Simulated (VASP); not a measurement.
Runs of VASP 6.6.1 on AlAs. The structure is that of space group F-43m (No. 216), or close to it. The cells are those of the table. 

```tsv
level	spin	cell	k mesh	cutoff (eV)	smearing	grid for exact exchange (PRECFOCK)	share of exact exchange	screening parameter	gap on the mesh (eV)	pressure (GPa)
RPBE	off	a = 4.055 Å, angles 60.0°, 2 atoms	8 × 8 × 8	500	fermi-dirac 0.05 eV	-	-	-	1.58	1.3
BLYP+D4	off	a = 4.003 Å, angles 60.0°, 2 atoms	8 × 8 × 8	500	fermi-dirac 0.05 eV	-	-	-	1.69	(a)
PBE-based screened hybrid with 25 % exact exchange	off	a = 4.003 Å, angles 60.0°, 2 atoms	4 × 4 × 4	400	fermi-dirac 0.05 eV	Normal	0.25	0.3 1/Å	(b)	1.1
r2SCAN	non-collinear, zero start, SOC	a = 4.003 Å, angles 60.0°, 2 atoms	6 × 6 × 6	550	fermi-dirac 0.05 eV	-	-	-	-	0.7
PBE	off	a = 4.003 Å, angles 60.0°, 2 atoms	8 × 8 × 8	500	gaussian 0.021 eV	-	-	-	1.43	2.8
```

Alike in all rows: task single point; potentials or basis VASP PAW PBE potentials, release 64 (As, Al).

Question: Fill in the values left out.

Answer: (a) 0.4; (b) 1.93.

Caveats: some runs use coarse meshes; the PAW data sets were made with another functional, which shifts forces and pressure a little (at least some runs).

A k mesh can miss the band edges, and rows without SOC leave out spin-orbit coupling on As.

Cost: 5 timed runs behind this (inputs of 2 atoms) took 13 s to 3.1 min of wall time each (median 36 s), on one MPI rank of various AMD EPYC and Intel Xeon processors. For example: PBE single point, 13 s; RPBE single point, 26 s; BLYP+D4 single point, 36 s; r2SCAN single point with spin-orbit coupling, 3.1 min. Each time covers all that its run computed. The hosts were shared with other jobs, which can slow a run.
